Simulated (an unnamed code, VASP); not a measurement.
## MoS2 in VASP and in the unnamed code

INCAR

```
ALGO     = Normal         # electronic algorithm
DIPOL    = 0.5 0.5 0.358
EDIFF    = 1E-6           # SCF threshold, eV
ENCUT    = 400            # plane-wave cutoff, eV
GGA      = CA             # functional
GGA_COMPAT= False        
IDIPOL   = 3            
ISIF     = 2              # what is computed and relaxed
ISMEAR   = 0              # smearing method
LASPH    = True           # aspherical terms in the spheres
LCHARG   = True           # write CHGCAR
LDIPOL   = True         
LELF     = True           # ELF
LREAL    = False          # projectors in reciprocal space
LVACPOTAV= True         
LVHAR    = True         
LWAVE    = False          # write WAVECAR
NBANDS   = 20             # bands
NELM     = 120            # most SCF steps
NELMDL   = -8           
PREC     = Accurate       # precision mode
SIGMA    = 0.04           # smearing width, eV
```

File KPOINTS:

```
k-points
0
Gamma
  12 12 1
```

POSCAR

```
MoS2
1.0
    3.1697002403      0.0000000000      0.0000000000
   -1.5848501202      2.7450409305      0.0000000000
    0.0000000000      0.0000000000     25.7000000000
S Mo
2 1
Direct
    0.6666666667      0.3333333333      0.2980930113
    0.6666666667      0.3333333333      0.4176074590
    0.3333333333      0.6666666667      0.3578630136
```

Input for the unnamed code:

```yaml
crystal:
  lattice:
    - [3.1697002403, 0.0, 0.0]
    - [-1.5848501202, 2.7450409305, 0.0]
    - [0.0, 0.0, 25.7]
  atoms:
    - { symbol: S, position: [0.6666666667, 0.3333333333, 0.2980930113] }
    - { symbol: Mo, position: [0.3333333333, 0.6666666667, 0.3578630136] }
    - { symbol: S, position: [0.6666666667, 0.3333333333, 0.417607459] }
basis:
  ecutwfc: 420
kpoints:
  mp_grid: { grid: [12, 12, 1] }
hamiltonian:
  xc: lda
  pseudopotentials: { kind: paw, paw: { folder: soft_1 } }
scf:
  occupations: { method: gaussian, width: 0.04 }
  n_extra_bands: 7
  max_iter: 160
output:
  forces: true
  eigenvalues: true
  write_density: true
  write_potential: true
  elf: true
  volumetric_format: npy
efield:
  axis: 3
  dipole_correction: true
```

Alike in both runs: task single point; functional LDA; k mesh 12 × 12 × 1; occupations gaussian, width 0.04 eV; no spin polarisation.

|  | VASP | unnamed code |
| --- | --- | --- |
| version | VASP 6.6.1 | unnamed code |
| potentials or method | VASP PAW LDA potentials, release 64 (S, Mo_sv), cutoff 400 eV | scalar-relativistic, plane waves, PAW |
| valence electrons in the cell | 26 | 26 |

VASP gave:

| Property | Result |
| --- | --- |
| gap on the k mesh at the Fermi level (eV) | 1.57 |
| least direct gap on the mesh (eV) | 1.68 |
| rms of the force components (eV/Å) | 0.008 |

Question: Which values does the unnamed code return?

Answer: gap on the k mesh at the Fermi level (eV): 1.56; least direct gap on the mesh (eV): 1.67; rms of the force components (eV/Å): 0.004.

LDA's correlation is that of Perdew and Zunger in VASP and of Perdew and Wang (1992) in the unnamed code. The unnamed code's warnings: xc potential rough in thin density.

Run times:

- unnamed code: 6.6 s of wall time on 2 threads of an AMD EPYC 7R43 (Zen 3), started by `dft run input.yaml --threads 2 --pin off --max-ram 5120MiB --backend cpu --events-out ev --progress --plain --runs-dir out`.

Each run was timed once on a shared host, so it is rough. A run may also have computed things that aren't shown. The unnamed code was a development build.
